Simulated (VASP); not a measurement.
# Zn4SeS3 (P-4m2) in VASP: notebook

The runs below take Zn4SeS3 through single point, with PBEsol.

All numbers are computed with VASP 6.6.1; they aren't measurements. Logs are shortened: lines on timing, memory, paths and dates and some standing lists are left out, and cuts for length are marked.

### Step 1. The cell of the first run

It takes space group P-4m2 (No. 115, tetragonal). The conventional cell has a = 3.983 Å, b = 3.983 Å, c = 10.325 Å, α = 90.00°, β = 90.00°, γ = 90.00°. Zn (site symmetry 2mm) has 2 S at 2.35 Å and 2 Se at 2.44 Å within 3.1 Å. Within 3.1 Å of Zn (site symmetry 2mm) lie 4 S at 2.35 Å. Within 3.2 Å of Se (site symmetry -4m2) lie 4 Zn at 2.44 Å. S (site symmetry -4m2) has 4 Zn at 2.35 Å within 3.1 Å. S (site symmetry 2mm) has 4 Zn at 2.35 Å within 3.1 Å.

### Step 2. Single point, PBEsol

File INCAR:

```
PREC = Accurate
ENCUT = 400
EDIFF = 1E-6
ISMEAR = -1
SIGMA = 0.05
LREAL = False
LASPH = True
NELM = 120
ALGO = Normal
ISIF = 2
LWAVE = False
LCHARG = True
GGA = PS
LELF = True
LVHAR = True
NBANDS = 46
GGA_COMPAT = False
```

File KPOINTS:

```
regular mesh
0
Gamma
  6 6 2
```

File POSCAR:

```
Zn4SeS3
1.0
    2.8166860000      2.8166860000      0.0000000000
   -2.8166860000      2.8166860000      0.0000000000
    0.0000000000      0.0000000000     10.3251381731
Zn Se S
4 1 3
Direct
    0.0000000000      0.0000000000      0.9977140000
    0.0000000000      0.0000000000      0.5124840000
    0.5000000000      0.5000000000      0.2695400000
    0.5000000000      0.5000000000      0.7547710000
    0.5000000000      0.0000000000      0.1336270000
    0.5000000000      0.0000000000      0.6336270000
    0.0000000000      0.5000000000      0.3910540000
    0.0000000000      0.5000000000      0.8762000000
```

Potentials or basis: VASP PAW PBE potentials, release 64 (Zn, Se, S).

Command:

```bash
cat potpaw_PBE.64/Zn/POTCAR potpaw_PBE.64/Se/POTCAR potpaw_PBE.64/S/POTCAR > POTCAR
mpirun -np 1 vasp_std > vasp.out
```

OUTCAR:

```text
PREC = Accurate
   ENCUT = 400
   EDIFF = 1E-6
   ISMEAR = -1
   LREAL = False
   LASPH = True
   NELM = 120
   ISIF = 2
   GGA = PS

 ion  position               nearest neighbor table
   1  0.000  0.000  0.998-   8 2.35   8 2.35   5 2.44   5 2.44
   2  0.000  0.000  0.512-   6 2.35   6 2.35   7 2.35   7 2.35
   3  0.500  0.500  0.270-   7 2.35   7 2.35   5 2.44   5 2.44
   4  0.500  0.500  0.755-   6 2.35   6 2.35   8 2.35   8 2.35
   5  0.500  0.000  0.134-   1 2.44   1 2.44   3 2.44   3 2.44
   6  0.500  0.000  0.634-   2 2.35   2 2.35   4 2.35   4 2.35
   7  0.000  0.500  0.391-   2 2.35   2 2.35   3 2.35   3 2.35
   8  0.000  0.500  0.876-   4 2.35   4 2.35   1 2.35   1 2.35

  LATTYP: Found a simple tetragonal cell.
 ALAT       =     3.9833955421
 C/A-ratio  =     2.5920444163

  Lattice vectors:

 A1 = (   2.8166860000,   2.8166860000,   0.0000000000)
 A2 = (  -2.8166860000,   2.8166860000,   0.0000000000)
 A3 = (   0.0000000000,   0.0000000000,  10.3251381731)

Analysis of symmetry for initial positions (statically):
=====================================================================
 Subroutine PRICEL returns:
 Original cell was already a primitive cell.

 Routine SETGRP: Setting up the symmetry group for a
 simple tetragonal supercell.

 Subroutine GETGRP returns: Found  8 space group operations
 (whereof  4 operations were pure point group operations)
 out of a pool of 16 trial point group operations.

The static configuration has the point symmetry C_2v.
 The point group associated with its full space group is D_2d.

Analysis of symmetry for dynamics (positions and initial velocities):
=====================================================================
 Subroutine PRICEL returns:
 Original cell was already a primitive cell.

 Routine SETGRP: Setting up the symmetry group for a
 simple tetragonal supercell.

 Subroutine GETGRP returns: Found  8 space group operations
 (whereof  4 operations were pure point group operations)
 out of a pool of 16 trial point group operations.

The dynamic configuration has the point symmetry C_2v.
 The point group associated with its full space group is D_2d.

 Subroutine INISYM returns: Found  8 space group operations
 (whereof  4 operations are pure point group operations),
 and found     1 'primitive' translations

----------------------------------------------------------------------------------------

                                     Primitive cell

  volume of cell :     163.8335

  direct lattice vectors                    reciprocal lattice vectors
     2.816686000  2.816686000  0.000000000     0.177513574  0.177513574  0.000000000
    -2.816686000  2.816686000  0.000000000    -0.177513574  0.177513574  0.000000000
     0.000000000  0.000000000 10.325138173     0.000000000  0.000000000  0.096851004

  length of vectors
     3.983395542  3.983395542 10.325138173     0.251042105  0.251042105  0.096851004

  position of ions in fractional coordinates (direct lattice)
     0.000000000  0.000000000  0.997714000
     0.000000000  0.000000000  0.512484000
     0.500000000  0.500000000  0.269540000
     0.500000000  0.500000000  0.754771000
     0.500000000  0.000000000  0.133627000
     0.500000000  0.000000000  0.633627000
     0.000000000  0.500000000  0.391054000
     0.000000000  0.500000000  0.876200000

  ion indices of the primitive-cell ions
   primitive index   ion index
                 1           1
                 2           2
                 3           3
                 4           4
                 5           5
                 6           6
                 7           7
                 8           8

----------------------------------------------------------------------------------------

 KPOINTS: regular mesh

Automatic generation of k-mesh.
 Grid dimensions read from file:
 generate k-points for:    6    6    2

 Generating k-lattice:

  Cartesian coordinates                     Fractional coordinates (reciprocal lattice)
     0.029585596  0.029585596  0.000000000     0.166666667  0.000000000  0.000000000
    -0.029585596  0.029585596  0.000000000     0.000000000  0.166666667  0.000000000
     0.000000000  0.000000000  0.048425502     0.000000000  0.000000000  0.500000000

  Length of vectors
     0.041840351  0.041840351  0.048425502

  Shift w.r.t. Gamma in fractional coordinates (k-lattice)
     0.000000000  0.000000000  0.000000000

 Subroutine IBZKPT returns following result:
 ===========================================

 Found     20 irreducible k-points:

 Following reciprocal coordinates:
            Coordinates               Weight
  0.000000  0.000000  0.000000      1.000000
  0.166667  0.000000  0.000000      4.000000
  0.333333  0.000000  0.000000      4.000000
  0.500000  0.000000  0.000000      2.000000
  0.166667  0.166667  0.000000      4.000000
  0.333333  0.166667  0.000000      8.000000
[... 12 lines left out ...]
  0.500000  0.333333  0.500000      4.000000
  0.500000  0.500000  0.500000      1.000000
   k-points           NKPTS =     20   k-points in BZ     NKDIM =     20   number of bands    NBANDS=     46
   number of dos      NEDOS =    301   number of ions     NIONS =      8
   total plane-waves  NPLWV =  54880
   dimension x,y,z NGX =    28 NGY =   28 NGZ =   70
   dimension x,y,z NGXF=    56 NGYF=   56 NGZF=  140
   ions per type =               4   1   3
   NGX,Y,Z   is equivalent  to a cutoff of  11.69, 11.69, 11.27 a.u.
   NGXF,Y,Z  is equivalent  to a cutoff of  23.37, 23.37, 22.54 a.u.
 SYSTEM =  unknown system
   PREC   = accura    normal or accurate (medium, high low for compatibility)
   ISTART =      0    job   : 0-new  1-cont  2-samecut
   ICHARG =      2    charge: 1-file 2-atom 10-const
   ISPIN  =      1    spin polarized calculation?
   LNONCOLLINEAR =      F non collinear calculations
   LSORBIT =      F    spin-orbit coupling
   LASPH  =      T    aspherical Exc in radial PAW
   ENCUT  =  400.0 eV  29.40 Ry    5.42 a.u.   6.50  6.50 16.84*2*pi/ulx,y,z
   NELM   =    120;   NELMIN=  2; NELMDL= -5     # of ELM steps
   EDIFF  = 0.1E-05   stopping-criterion for ELM
   LREAL  =      F    real-space projection
   EDIFFG = 0.1E-04   stopping-criterion for IOM
   NSW    =      0    number of steps for IOM
   IBRION =     -1    ionic relax: 0-MD 1-quasi-New 2-CG
   NFREE  =      0    steps in history (QN), initial steepest desc. (CG)
   ISIF   =      2    stress and relaxation
   ISYM   =      2    0-nonsym 1-usesym 2-fastsym
   POTIM  = 0.5000    time-step for ionic-motion
   TEBEG  =    0.0;   TEEND  =   0.0 temperature during run
   PSTRESS=    0.0 pullay stress
   NELECT =      72.0000    total number of electrons
   NUPDOWN=      -1.0000    fix difference up-down
   EMIN   =  10.00;   EMAX   =-10.00  energy-range for DOS
   EFERMI =   0.00;   METHOD = LEGACY
   ISMEAR =    -1;   SIGMA  =   0.05  broadening in eV -4-tet -1-fermi 0-gaus
   EFERMI_NEDOS =   21; number of points for ismear=-14 and -15
   IALGO  =     38    algorithm
   IMIX   =      4    mixing-type and parameters
     AMIX     =   0.40;   BMIX     =  1.00
     AMIX_MAG =   1.60;   BMIX_MAG =  1.00
  volume/ion in A,a.u.               =      20.48       138.20
  Fermi-wavevector in a.u.,A,eV,Ry     =   1.244662  2.352070 21.077920  1.549183
  Thomas-Fermi vector in A             =   2.378919
   LORBIT       =      0    0 simple, 1 ext, 2 COOP (PROOUT), +10 PAW based schemes
   GGA     = PS    functional components
   LHFCALC =     F    Hartree Fock is set to
   AEXX    =    0.0000 exact exchange contribution
   IVDW    =     0    specifies the selected vdW correction
   LEPSILON=     F    determine dielectric tensor
   LRPA    =     F    only Hartree local field effects (RPA)
 non-spin polarized calculation
  energy-cutoff  :      400.00
  volume of cell :      163.83
 maximum number of plane-waves:      3001
 NGX is ok and might be reduce to    28

 number of electron      72.0000091 magnetization

 Free energy of the ion-electron system (eV)
  ---------------------------------------------------
  ext. energy  EPLUGINS =         0.00000000
  ---------------------------------------------------
  free energy    TOTEN  =       -29.36167690 eV

  energy without entropy =      -29.36167689  energy(sigma->0) =      -29.36167690

 E-fermi :   2.7941     XC(G=0):  -9.7709

 val. band max:        2.0105759755   @ k =   0.0000   0.0000   0.0000
 cond. band min:       3.5737112942   @ k =   0.0000   0.0000   0.0000
 fundamental gap:      1.5631353188
 Fermi energy:         2.7940775396

 k-point     1 :       0.0000    0.0000    0.0000
  band No.  band energies     occupation
      1     -11.3032      2.00000
      2     -10.7033      2.00000
      3     -10.6934      2.00000
      4      -9.9965      2.00000
      5      -4.5986      2.00000
      6      -4.5817      2.00000
[... 38 lines left out ...]
     45       8.0899      0.00000
     46       8.0979      0.00000

 k-point     2 :       0.1667    0.0000    0.0000
  band No.  band energies     occupation
      1     -11.1740      2.00000
      2     -10.6298      2.00000
      3     -10.6217      2.00000
      4     -10.0186      2.00000
      5      -4.5725      2.00000
      6      -4.5515      2.00000
[... 38 lines left out ...]
     45       8.2667      0.00000
     46       8.5253      0.00000

 k-point     3 :       0.3333    0.0000    0.0000
  band No.  band energies     occupation
      1     -10.8352      2.00000
      2     -10.4737      2.00000
      3     -10.4693      2.00000
      4     -10.1381      2.00000
      5      -4.5149      2.00000
      6      -4.5100      2.00000
[... 38 lines left out ...]
     45       8.6327      0.00000
     46       8.6654      0.00000

 k-point     4 :       0.5000    0.0000    0.0000
  band No.  band energies     occupation
      1     -10.4337      2.00000
      2     -10.4277      2.00000
      3     -10.3902      2.00000
      4     -10.3881      2.00000
      5      -4.4924      2.00000
      6      -4.4901      2.00000
[... 724 lines left out ...]
     45       9.2792      0.00000
     46       9.3101      0.00000

 k-point    19 :       0.5000    0.3333    0.5000
  band No.  band energies     occupation
      1     -10.2087      2.00000
      2     -10.2042      2.00000
      3     -10.1983      2.00000
      4     -10.1883      2.00000
      5      -4.5404      2.00000
      6      -4.5346      2.00000
[... 38 lines left out ...]
     45      10.0614      0.00000
     46      10.1050      0.00000

 k-point    20 :       0.5000    0.5000    0.5000
  band No.  band energies     occupation
      1     -10.1338      2.00000
      2     -10.1289      2.00000
      3     -10.1247      2.00000
      4     -10.1091      2.00000
      5      -4.5556      2.00000
      6      -4.5556      2.00000
[... 38 lines left out ...]
     45      11.2371      0.00000
     46      11.2375      0.00000

------------------------ aborting loop because EDIFF is reached ----------------------------------------

  FORCE on cell =-STRESS in cart. coord.  units (eV):
  Direction    XX          YY          ZZ          XY          YZ          ZX
  --------------------------------------------------------------------------------------
  -------------------------------------------------------------------------------------
  Total       -3.1320422     -3.1320422     -0.0541581      0.0000000      0.0000000      0.0000000
  in kB      -30.6291854    -30.6291854     -0.5296283      0.0000000      0.0000000      0.0000000
  external PRESSURE =     -20.5959997 kB  Pullay stress =       0.0000000 kB

 VOLUME and BASIS-vectors are now :
 -----------------------------------------------------------------------------
  energy-cutoff  :      400.00
  volume of cell :      163.83
      direct lattice vectors                 reciprocal lattice vectors
     2.816686000  2.816686000  0.000000000     0.177513574  0.177513574  0.000000000
    -2.816686000  2.816686000  0.000000000    -0.177513574  0.177513574  0.000000000
     0.000000000  0.000000000 10.325138173     0.000000000  0.000000000  0.096851004

 POSITION                                       TOTAL-FORCE (eV/Angst)
 -----------------------------------------------------------------------------------
      0.00000      0.00000     10.30153        -0.000000      0.000000     -0.004788
      0.00000      0.00000      5.29147         0.000000     -0.000000      0.001037
      0.00000      2.81669      2.78304        -0.000000      0.000000      0.004788
      0.00000      2.81669      7.79311        -0.000000      0.000000     -0.001037
      1.40834      1.40834      1.37972        -0.000000      0.000000      0.000000
      1.40834      1.40834      6.54229        -0.000000      0.000000      0.000000
     -1.40834      1.40834      4.03769         0.000000      0.000000      0.003521
     -1.40834      1.40834      9.04689        -0.000000      0.000000     -0.003521
 -----------------------------------------------------------------------------------
    total drift:                               -0.000000      0.000000     -0.002632

  FREE ENERGIE OF THE ION-ELECTRON SYSTEM (eV)
  ---------------------------------------------------
  free  energy   TOTEN  =       -29.3616769019 eV

  energy  without entropy=      -29.3616768941  energy(sigma->0) =      -29.36167690
```

Wall time 3 min (1 thread of Intel Xeon 8481C, shared host); peak memory 0.27 GiB.

What came out:

| Property | Result |
| --- | --- |
| Free energy | -29.3617 eV |
| Pressure | -2.1 GPa |
| Largest force | 0.005 eV/Å |
| Band gap on the k mesh | 1.56 eV |

Forces on the atoms (eV/Å):
```
Zn   0.000  0.000 -0.005
Zn   0.000  0.000  0.001
Zn   0.000  0.000  0.005
Zn   0.000  0.000 -0.001
Se   0.000  0.000  0.000
S    0.000  0.000  0.000
S    0.000  0.000  0.004
S    0.000  0.000 -0.004
```

Stress tensor (GPa, compression positive):
```
-3.06  0.00  0.00
 0.00 -3.06  0.00
 0.00  0.00 -0.05
```

Caveat: the PAW data sets were made with another functional, which shifts forces and pressure a little.

### Step 3. Single point, PBEsol

This run uses another cell than the first one, of 20.90 Å³/atom.

File INCAR:

```
PREC     = Accurate       # precision mode
ENCUT    = 400            # plane-wave cutoff, eV
EDIFF    = 1E-6           # SCF threshold, eV
ISMEAR   = -1             # smearing method
SIGMA    = 0.05           # smearing width, eV
LREAL    = False          # projectors in reciprocal space
LASPH    = True           # aspherical terms in the spheres
NELM     = 120            # most SCF steps
ALGO     = Normal         # electronic algorithm
ISIF     = 2              # what is computed and relaxed
LWAVE    = False          # write WAVECAR
LCHARG   = False          # write CHGCAR
GGA      = PS             # functional
NBANDS   = 46             # bands
GGA_COMPAT= False
```

KPOINTS is that of step 2.

File POSCAR:

```
Zn4SeS3
1.0
    2.8166860000      2.8166860000      0.0000000000
   -2.8166860000      2.8166860000      0.0000000000
    0.0000000000      0.0000000000     10.5393460000
Zn Se S
4 1 3
Direct
    0.0000000000      0.0000000000      0.0000000000
    0.0000000000      0.0000000000      0.5115030000
    0.5000000000      0.5000000000      0.2672540000
    0.5000000000      0.5000000000      0.7557510000
    0.5000000000      0.0000000000      0.1336270000
    0.5000000000      0.0000000000      0.6336270000
    0.0000000000      0.5000000000      0.3893790000
    0.0000000000      0.5000000000      0.8778760000
```

Potentials or basis: VASP PAW PBE potentials, release 64 (Zn, Se, S).

Command:

```bash
cat potpaw_PBE.64/Zn/POTCAR potpaw_PBE.64/Se/POTCAR potpaw_PBE.64/S/POTCAR > POTCAR
mpirun -np 1 vasp_std > vasp.out
```

Run time: 3.3 min. Hardware: 1 thread of Intel Xeon 8481C, shared host; peak memory 0.27 GiB.

It converged, with:

* Free energy: -29.3451 eV
* Pressure: -3.3 GPa
* Largest force: 0.126 eV/Å
* Band gap on the k mesh: 1.53 eV

Forces in eV/Å, atoms in the order of the input:
```
Zn   0.000  0.000 -0.126
Zn   0.000  0.000  0.015
Zn   0.000  0.000  0.126
Zn   0.000  0.000 -0.015
Se   0.000  0.000  0.000
S    0.000  0.000  0.000
S    0.000  0.000  0.028
S    0.000  0.000 -0.028
```

Stress tensor (GPa, compression positive):
```
-4.09  0.00  0.00
 0.00 -4.09  0.00
 0.00  0.00 -1.63
```

Levels at points of the mesh, in eV from the valence-band top:
| k point | band 33 | band 34 | band 35 | band 36 | band 37 | band 38 | band 39 | band 40 |
| --- | --- | --- | --- | --- | --- | --- | --- | --- |
| (0.00, 0.00, 0.00) | -1.34 | -0.15 | -0.15 | 0.00 | 1.53 | 2.89 | 3.24 | 3.79 |
| (0.50, 0.00, 0.00) | -1.29 | -0.82 | -0.78 | -0.71 | 2.71 | 2.84 | 4.09 | 4.29 |
| (0.50, 0.50, 0.00) | -2.29 | -2.10 | -2.08 | -2.08 | 3.08 | 3.27 | 3.92 | 3.92 |
| (0.00, 0.00, 0.50) | -0.75 | -0.75 | -0.44 | -0.44 | 2.79 | 2.91 | 3.14 | 3.16 |
| (0.50, 0.00, 0.50) | -1.32 | -1.31 | -1.31 | -0.71 | 3.39 | 3.46 | 3.50 | 3.65 |
| (0.50, 0.50, 0.50) | -2.46 | -2.40 | -2.40 | -2.36 | 3.98 | 4.18 | 4.19 | 4.24 |

Caveat: the cell stands under tension; the PAW data sets were made with another functional, which shifts forces and pressure a little.
